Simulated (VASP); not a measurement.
# GePt2N2 (P1) in VASP: single point with PBEsol

Aim: the single point of GePt2N2 with PBEsol.

All numbers are computed with VASP 6.6.1; they aren't measurements. Logs are shortened: lines on timing, memory, paths and dates and some standing lists are left out, and cuts for length are marked.

## Step 1: The cell of the first run

The typed cell holds 10 atoms: a = 6.290 Å, b = 2.854 Å, c = 7.938 Å, α = 96.83°, β = 92.21°, γ = 122.01°.

## Step 2: Single point, PBEsol

File INCAR:

```
PREC = Accurate
ENCUT = 600
EDIFF = 1E-6
ISMEAR = -1
SIGMA = 0.05
LREAL = False
LASPH = True
NELM = 120
ALGO = Normal
ISIF = 2
LWAVE = False
LCHARG = True
GGA = PS
LELF = True
LVHAR = True
NBANDS = 55
GGA_COMPAT = False
```

File KPOINTS:

```
Automatic mesh
0
Gamma
  8 8 2
```

File POSCAR:

```
GePt2N2
1.0
    6.2888536050      0.0683104855     -0.1134963366
   -1.5423366702      2.3947505614     -0.1752115935
   -0.1567644376     -0.6465280876      7.9103930155
Ge Pt N
2 4 4
Direct
    0.1050790447      0.1641151074      0.4957759030
    0.6050798910      0.1641184497      0.4957761206
   -0.0235754634      0.6148883711      0.8706068880
    0.3390988954      0.0849875040      0.1410094449
    0.4764202701      0.6149027059      0.8706069325
    0.8390982444      0.0849826816      0.1410095403
    0.1331768088      0.6514205828      0.3250393715
    0.4399279542      0.5179786765      0.6082823517
    0.6331763797      0.6514227875      0.3250407536
    0.9399286460      0.5179771645      0.6082816563
```

Potentials or basis: VASP PAW PBE potentials, release 64 (Ge_d, Pt, N).

Started as:

```console
> cat potpaw_PBE.64/Ge_d/POTCAR potpaw_PBE.64/Pt/POTCAR potpaw_PBE.64/N/POTCAR > POTCAR
> mpirun -np 1 vasp_std > vasp.out
```

OUTCAR:

```text
PREC = Accurate
   ENCUT = 600
   EDIFF = 1E-6
   ISMEAR = -1
   LREAL = False
   LASPH = True
   NELM = 120
   ISIF = 2
   GGA = PS

 ion  position               nearest neighbor table
   1  0.105  0.164  0.496-   8 1.91  10 1.93   7 1.96  10 1.97   7 2.00   2 2.92   2 2.92   6 3.14

   2  0.605  0.164  0.496-  10 1.91   8 1.93   9 1.96   8 1.97   9 2.00   1 2.92   1 2.92   4 3.14

   3  0.976  0.615  0.871-  10 2.06   6 2.68   4 2.70   6 2.80   5 2.92   5 2.92   5 3.15   5 3.15

   4  0.339  0.085  0.141-   7 2.05   9 2.06   5 2.68   3 2.70   5 2.80   6 2.92   6 2.92   2 3.14
                             6 3.15   6 3.15
   5  0.476  0.615  0.871-   8 2.06   4 2.68   6 2.70   4 2.80   3 2.92   3 2.92   3 3.15   3 3.15

   6  0.839  0.085  0.141-   9 2.05   7 2.06   3 2.68   5 2.70   3 2.80   4 2.92   4 2.92   1 3.14
                             4 3.15   4 3.15
   7  0.133  0.651  0.325-   1 1.96   1 2.00   4 2.05   6 2.06
   8  0.440  0.518  0.608-   1 1.91   2 1.93   2 1.97   5 2.06
   9  0.633  0.651  0.325-   2 1.96   2 2.00   6 2.05   4 2.06
  10  0.940  0.518  0.608-   2 1.91   1 1.93   1 1.97   3 2.06

  LATTYP: Found a triclinic cell.
 ALAT       =     6.2902485965
 B/A-ratio  =     2.2268928954
 C/A-ratio  =     0.4536907435
 COS(alpha) =     0.0012749811
 COS(beta)  =     0.5301045121
 COS(gamma) =     0.7039925355

  Lattice vectors:

 A1 = (  -6.2888536050,  -0.0683104855,   0.1134963366)
 A2 = (  -9.6497983072,  -5.5726501814,   8.4878088757)
 A3 = (  -1.5423366702,   2.3947505614,  -0.1752115935)

Analysis of symmetry for initial positions (statically):
=====================================================================
 Subroutine PRICEL returns:
 Original cell was already a primitive cell.

 Routine SETGRP: Setting up the symmetry group for a
 triclinic supercell.

 Subroutine GETGRP returns: Found  1 space group operations
 (whereof  1 operations were pure point group operations)
 out of a pool of  2 trial point group operations.

The static configuration has the point symmetry C_1 .

Analysis of symmetry for dynamics (positions and initial velocities):
=====================================================================
 Subroutine PRICEL returns:
 Original cell was already a primitive cell.

 Routine SETGRP: Setting up the symmetry group for a
 triclinic supercell.

 Subroutine GETGRP returns: Found  1 space group operations
 (whereof  1 operations were pure point group operations)
 out of a pool of  2 trial point group operations.

The dynamic configuration has the point symmetry C_1 .

 Subroutine INISYM returns: Found  1 space group operations
 (whereof  1 operations are pure point group operations),
 and found     1 'primitive' translations

----------------------------------------------------------------------------------------

                                     Primitive cell

  volume of cell :     119.0995

  direct lattice vectors                    reciprocal lattice vectors
     6.288853605  0.068310486 -0.113496337     0.158104262  0.102670086  0.011524613
    -1.542336670  2.394750561 -0.175211594    -0.003920959  0.417545922  0.034048940
    -0.156764438 -0.646528088  7.910393016     0.002181593  0.010721536  0.127335490

  length of vectors
     6.290248597  2.853827563  7.938317915     0.188867469  0.418950237  0.127804686

  position of ions in fractional coordinates (direct lattice)
     0.105079045  0.164115107  0.495775903
     0.605079891  0.164118450  0.495776121
     0.976424537  0.614888371  0.870606888
     0.339098895  0.084987504  0.141009445
     0.476420270  0.614902706  0.870606933
     0.839098244  0.084982682  0.141009540
     0.133176809  0.651420583  0.325039371
     0.439927954  0.517978677  0.608282352
     0.633176380  0.651422788  0.325040754
     0.939928646  0.517977165  0.608281656

  ion indices of the primitive-cell ions
   primitive index   ion index
                 1           1
                 2           2
                 3           3
                 4           4
                 5           5
                 6           6
                 7           7
                 8           8
                 9           9
                10          10

----------------------------------------------------------------------------------------

 KPOINTS: Automatic mesh

Automatic generation of k-mesh.
 Grid dimensions read from file:
 generate k-points for:    8    8    2

 Generating k-lattice:

  Cartesian coordinates                     Fractional coordinates (reciprocal lattice)
     0.019763033  0.012833761  0.001440577     0.125000000 -0.000000000 -0.000000000
    -0.000490120  0.052193240  0.004256118     0.000000000  0.125000000 -0.000000000
     0.001090796  0.005360768  0.063667745     0.000000000  0.000000000  0.500000000

  Length of vectors
     0.023608434  0.052368780  0.063902343

  Shift w.r.t. Gamma in fractional coordinates (k-lattice)
     0.000000000  0.000000000  0.000000000

 Subroutine IBZKPT returns following result:
 ===========================================

 Found     68 irreducible k-points:

 Following reciprocal coordinates:
            Coordinates               Weight
  0.000000  0.000000  0.000000      1.000000
  0.125000  0.000000 -0.000000      2.000000
  0.250000  0.000000 -0.000000      2.000000
  0.375000  0.000000 -0.000000      2.000000
  0.500000  0.000000 -0.000000      1.000000
  0.000000  0.125000 -0.000000      2.000000
[... 16 lines left out ...]
  0.125000  0.375000 -0.000000      2.000000
  0.250000  0.375000 -0.000000      2.000000
 [... further k-points ...]
   k-points           NKPTS =     68   k-points in BZ     NKDIM =     68   number of bands    NBANDS=     55
   number of dos      NEDOS =    301   number of ions     NIONS =     10
   total plane-waves  NPLWV =  76800
   dimension x,y,z NGX =    50 NGY =   24 NGZ =   64
   dimension x,y,z NGXF=   100 NGYF=   48 NGZF=  128
   ions per type =               2   4   4
   NGX,Y,Z   is equivalent  to a cutoff of  13.21, 13.98, 13.40 a.u.
   NGXF,Y,Z  is equivalent  to a cutoff of  26.43, 27.96, 26.81 a.u.
 SYSTEM =  unknown system
   PREC   = accura    normal or accurate (medium, high low for compatibility)
   ISTART =      0    job   : 0-new  1-cont  2-samecut
   ICHARG =      2    charge: 1-file 2-atom 10-const
   ISPIN  =      1    spin polarized calculation?
   LNONCOLLINEAR =      F non collinear calculations
   LSORBIT =      F    spin-orbit coupling
   LASPH  =      T    aspherical Exc in radial PAW
   ENCUT  =  600.0 eV  44.10 Ry    6.64 a.u.  12.56  5.70 15.85*2*pi/ulx,y,z
   NELM   =    120;   NELMIN=  2; NELMDL= -5     # of ELM steps
   EDIFF  = 0.1E-05   stopping-criterion for ELM
   LREAL  =      F    real-space projection
   EDIFFG = 0.1E-04   stopping-criterion for IOM
   NSW    =      0    number of steps for IOM
   IBRION =     -1    ionic relax: 0-MD 1-quasi-New 2-CG
   NFREE  =      0    steps in history (QN), initial steepest desc. (CG)
   ISIF   =      2    stress and relaxation
   ISYM   =      2    0-nonsym 1-usesym 2-fastsym
   POTIM  = 0.5000    time-step for ionic-motion
   TEBEG  =    0.0;   TEEND  =   0.0 temperature during run
   PSTRESS=    0.0 pullay stress
   NELECT =      88.0000    total number of electrons
   NUPDOWN=      -1.0000    fix difference up-down
   EMIN   =  10.00;   EMAX   =-10.00  energy-range for DOS
   EFERMI =   0.00;   METHOD = LEGACY
   ISMEAR =    -1;   SIGMA  =   0.05  broadening in eV -4-tet -1-fermi 0-gaus
   EFERMI_NEDOS =   21; number of points for ismear=-14 and -15
   IALGO  =     38    algorithm
   IMIX   =      4    mixing-type and parameters
     AMIX     =   0.40;   BMIX     =  1.00
     AMIX_MAG =   1.60;   BMIX_MAG =  1.00
  volume/ion in A,a.u.               =      11.91        80.37
  Fermi-wavevector in a.u.,A,eV,Ry     =   1.480014  2.796820 29.802754  2.190441
  Thomas-Fermi vector in A             =   2.594100
   LORBIT       =      0    0 simple, 1 ext, 2 COOP (PROOUT), +10 PAW based schemes
   GGA     = PS    functional components
   LHFCALC =     F    Hartree Fock is set to
   AEXX    =    0.0000 exact exchange contribution
   IVDW    =     0    specifies the selected vdW correction
   LEPSILON=     F    determine dielectric tensor
   LRPA    =     F    only Hartree local field effects (RPA)
 non-spin polarized calculation
  energy-cutoff  :      600.00
  volume of cell :      119.10
 maximum number of plane-waves:      4004
   NGX = 25   NGY = 11   NGZ = 31

 number of electron      88.0000001 magnetization

 Free energy of the ion-electron system (eV)
  ---------------------------------------------------
  ext. energy  EPLUGINS =         0.00000000
  ---------------------------------------------------
  free energy    TOTEN  =       -68.66504301 eV

  energy without entropy =      -68.62884763  energy(sigma->0) =      -68.64694532

 E-fermi :   9.2264     XC(G=0): -13.0093

 val. band max:        9.2245608946   @ k =   0.0000   0.3750   0.5000
 cond. band min:       9.2315744578   @ k =   0.2500   0.3750  -0.0000
 fundamental gap:      0.0070135632
 Fermi energy:         9.2263622908

 k-point     1 :       0.0000    0.0000    0.0000
  band No.  band energies     occupation
      1     -15.9288      2.00000
      2     -15.8375      2.00000
      3     -15.7404      2.00000
      4     -15.7081      2.00000
      5     -15.6984      2.00000
      6     -15.6633      2.00000
[... 47 lines left out ...]
     54      15.0371      0.00000
     55      16.5138      0.00000

 k-point     2 :       0.1250    0.0000   -0.0000
  band No.  band energies     occupation
      1     -15.9250      2.00000
      2     -15.8400      2.00000
      3     -15.7373      2.00000
      4     -15.7052      2.00000
      5     -15.6965      2.00000
      6     -15.6630      2.00000
[... 1268 lines left out ...]
 k-point    24 :       0.2500    0.3750   -0.0000
  band No.  band energies     occupation
      1     -15.8698      2.00000
      2     -15.8672      2.00000
      3     -15.7575      2.00000
      4     -15.7531      2.00000
      5     -15.7257      2.00000
      6     -15.7117      2.00000
[... 47 lines left out ...]
     54      15.5868      0.00000
     55      16.1151      0.00000

 [... further k-points ...]

------------------------ aborting loop because EDIFF is reached ----------------------------------------

  FORCE on cell =-STRESS in cart. coord.  units (eV):
  Direction    XX          YY          ZZ          XY          YZ          ZX
  --------------------------------------------------------------------------------------
  -------------------------------------------------------------------------------------
  Total       -0.1976464     -0.1202060     -0.0499357      0.0605374      0.0061559      0.0123852
  in kB       -2.6588235     -1.6170621     -0.6717561      0.8143748      0.0828122      0.1666109
  external PRESSURE =      -1.6492139 kB  Pullay stress =       0.0000000 kB

 VOLUME and BASIS-vectors are now :
 -----------------------------------------------------------------------------
  energy-cutoff  :      600.00
  volume of cell :      119.10
      direct lattice vectors                 reciprocal lattice vectors
     6.288853605  0.068310486 -0.113496337     0.158104262  0.102670086  0.011524613
    -1.542336670  2.394750561 -0.175211594    -0.003920959  0.417545922  0.034048940
    -0.156764438 -0.646528088  7.910393016     0.002181593  0.010721536  0.127335490

 POSITION                                       TOTAL-FORCE (eV/Angst)
 -----------------------------------------------------------------------------------
      0.32999      0.07966      3.88110         0.011082     -0.000169      0.018472
      3.47441      0.11382      3.82435         0.011247     -0.000145      0.018521
      5.05575      0.97633      6.66829         0.004728     -0.001089      0.049471
      1.97936      0.13552      1.06206        -0.008724     -0.000596     -0.057415
      1.91127      0.94221      6.72503         0.004830     -0.001218      0.049382
      5.12379      0.16966      1.00532        -0.008617     -0.000650     -0.057212
     -0.21814      1.35894      2.44194         0.000050      0.000351      0.037740
      1.87239      0.87721      4.67107        -0.007364      0.001538     -0.048366
      2.92629      1.39310      2.38520         0.000136      0.000512      0.037623
      5.01682      0.91136      4.61431        -0.007367      0.001467     -0.048215
 -----------------------------------------------------------------------------------
    total drift:                               -0.000498      0.000317     -0.000456

  FREE ENERGIE OF THE ION-ELECTRON SYSTEM (eV)
  ---------------------------------------------------
  free  energy   TOTEN  =       -68.6650430092 eV

  energy  without entropy=      -68.6288476296  energy(sigma->0) =      -68.64694532
```

Run time: 18 min. Hardware: 1 thread of Intel Xeon 8259CL, shared host; peak memory 0.58 GiB.

Results:

```yaml
Free_energy: -68.6650 eV
Pressure: -0.2 GPa
Largest_force: 0.058 eV/Å
Band_gap_on_the_k_mesh: zero (bands 44 and 45 overlap by 1.14 eV)
```

Forces in eV/Å, atoms in the order of the input:
```
Ge   0.011  0.000  0.018
Ge   0.011  0.000  0.019
Pt   0.005 -0.001  0.049
Pt  -0.009 -0.001 -0.057
Pt   0.005 -0.001  0.049
Pt  -0.009 -0.001 -0.057
N    0.000  0.000  0.038
N   -0.007  0.002 -0.048
N    0.000  0.001  0.038
N   -0.007  0.001 -0.048
```

Stress tensor (GPa, compression positive):
```
-0.27  0.08  0.02
 0.08 -0.16  0.01
 0.02  0.01 -0.07
```

Caveat: the k points lie up to 0.40 Å⁻¹ apart, too coarse for converged energies and pressures of a metal; the PAW data sets were made with another functional, which shifts forces and pressure a little; spin-orbit coupling is left out, which moves the levels of the heavy elements.
